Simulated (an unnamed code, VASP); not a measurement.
**KSrRe4 in VASP and in the unnamed code**

```xyz
6
Lattice="0.0000 3.9008 3.9008 3.9008 0.0000 3.9008 3.9008 3.9008 0.0000" Properties=species:S:1:pos:R:3 pbc="T T T"
K     0.0000    0.0000    0.0000
Sr    1.9504    1.9504    1.9504
Re    4.8790    4.8790    4.8790
Re    2.9226    2.9226    4.8790
Re    2.9226    4.8790    2.9226
Re    4.8790    2.9226    2.9226
```

Change from the starting cell: species swapped into the NdInNi4 type (F-43m, No. 216).

Alike in both runs: task relaxation of cell and atoms; functional PBE; k mesh 8 × 8 × 8; occupations gaussian, width 0.1 eV; no spin polarisation.

|  | VASP | unnamed code |
| --- | --- | --- |
| version | VASP 6.6.1 | unnamed code |
| potentials or method | VASP PAW PBE potentials, release 64 (K_sv, Sr_sv, Re) | scalar-relativistic, plane waves, PAW |
| plane-wave cutoff (eV) | 600 | 420 |
| valence electrons in the cell | 47 | 79 |

|  | VASP | unnamed code | unnamed code less VASP |
| --- | --- | --- | --- |
| gap on the k mesh at the Fermi level, each at its own relaxed structure (eV) | none | none | - |
| relaxed volume (Å³/atom) | 19.77 | 19.79 | +0.023 |
| relaxed length of the cell vector where the two differ most in proportion (Å) | 5.515 | 5.517 | +0.0022 |

A gap of «none» marks a metal or a gap that the smearing closes. VASP's potentials hold 47 valence electrons a cell and the unnamed code's 79, so a difference there can come from the potentials and not from the codes.

Neither program's run includes spin-orbit coupling.

Cost of the runs:

- unnamed code: 55 s of wall time on 1 thread of an Intel Xeon Platinum 8259CL (Skylake/Cascade Lake), started by `dft run input.yaml --threads 1 --pin off --max-ram 2560MiB --backend cpu --events-out ev --progress --plain --runs-dir out`.

Each time is that of a single run on a host shared with other jobs, which can slow it. The unnamed code's time covers its whole relaxation, of 4 steps. The unnamed code was a development build.
